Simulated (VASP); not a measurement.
RuIBr: single point with PBE

RuIBr, a slab with vacuum:

```
Ru Br I
1.0
     3.76049    0.00000    0.00000
    -1.88025    3.25668    0.00000
     0.00000    0.00000   30.96499
Ru Br I
1 1 1
Direct
  0.33333 0.66667 0.28458
  0.66667 0.33333 0.34602
  0.66667 0.33333 0.24136
```

```
Program                : VASP 6.6.1
Task                   : single point
Functional             : PBE
Potentials or basis    : VASP PAW PBE potentials, release 64 (Ru_pv, Br, I)
Cutoff                 : 520 eV
k mesh                 : 12 × 12 × 1
Occupations            : fermi-dirac, width 0.02 eV
Spin                   : no spin polarisation
Dipole correction      : yes
Further INCAR settings : ALGO = Normal; EDIFF = 1e-06; NBANDS = 21
```

* Largest force: 0.023 eV/Å
* Band gap on the k mesh: 0.58 eV (least direct gap 0.65 eV)

Forces in eV/Å, atoms in the order of the input:
```
Ru   0.000  0.000 -0.023
Br   0.000  0.000  0.001
I    0.000  0.000  0.022
```

Levels at points of the mesh, in eV from the valence-band top:
```csv
k point,band 11,band 12,band 13,band 14,band 15,band 16,band 17,band 18
"(0.00, 0.00, 0.00)",-2.39,-0.90,-0.30,-0.30,1.19,1.19,2.71,3.52
"(0.50, 0.00, 0.00)",-2.40,-1.60,-0.61,-0.56,0.62,1.08,3.40,4.87
```

Wall time 3.5 min on 1 thread of Intel(R) Xeon(R) Platinum 8488C (Sapphire Rapids) (shared host), peak memory 0.55 GiB.

Caveat: spin-orbit coupling is left out, which moves the levels of the heavy elements.
